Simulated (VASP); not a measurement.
Set up this calculation in VASP 6.6.1, as the native input.

```
Task                   : single point
Functional             : RPBE
Potentials or basis    : VASP PAW PBE potentials, release 64 (Mg)
Cutoff                 : 600 eV
k mesh                 : 12 × 12 × 12
Occupations            : fermi-dirac, width 0.1 eV
Spin                   : no spin polarisation
Dipole correction      : no
Further INCAR settings : ALGO = Normal; EDIFF = 1e-06; NBANDS = 7
```

The structure of Mg lies in POSCAR:

```
Mg
1.0
   -1.8092120282      1.8092120282      1.8092120282
    1.8092120282     -1.8092120282      1.8092120282
    1.8092120282      1.8092120282     -1.8092120282
Mg
1
Direct
    0.0000000000      0.0000000000      0.0000000000
```

This isn't the form of Mg at room conditions, which is hcp.

One way to write it, as run:

INCAR

```
PREC = Accurate ; ENCUT = 600
EDIFF = 1E-6 ; ISMEAR = -1
SIGMA = 0.1 ; LREAL = F
LASPH = T ; NELM = 120
ALGO = Normal ; ISIF = 2
LWAVE = F ; LCHARG = T
GGA = RP ; LELF = T
LVHAR = T ; NBANDS = 7
GGA_COMPAT = F
```

KPOINTS

```
Automatic mesh
0
Gamma
  12 12 12
```

Potentials or basis: VASP PAW PBE potentials, release 64 (Mg).

Command:

```console
$ cat potpaw_PBE.64/Mg/POTCAR > POTCAR
$ mpirun -np 1 vasp_std > vasp.out
```

Results of the run:

The pressure is -0.2 GPa and the band gap on the k mesh is zero (bands 1 and 2 overlap by 4.67 eV).

Caveat: the PAW data sets were made with another functional, which shifts forces and pressure a little.

It took 39 s on 1 thread of AMD EPYC 7R43 64-Core Processor (Zen 3), with other jobs on the host, peak memory 0.12 GiB.
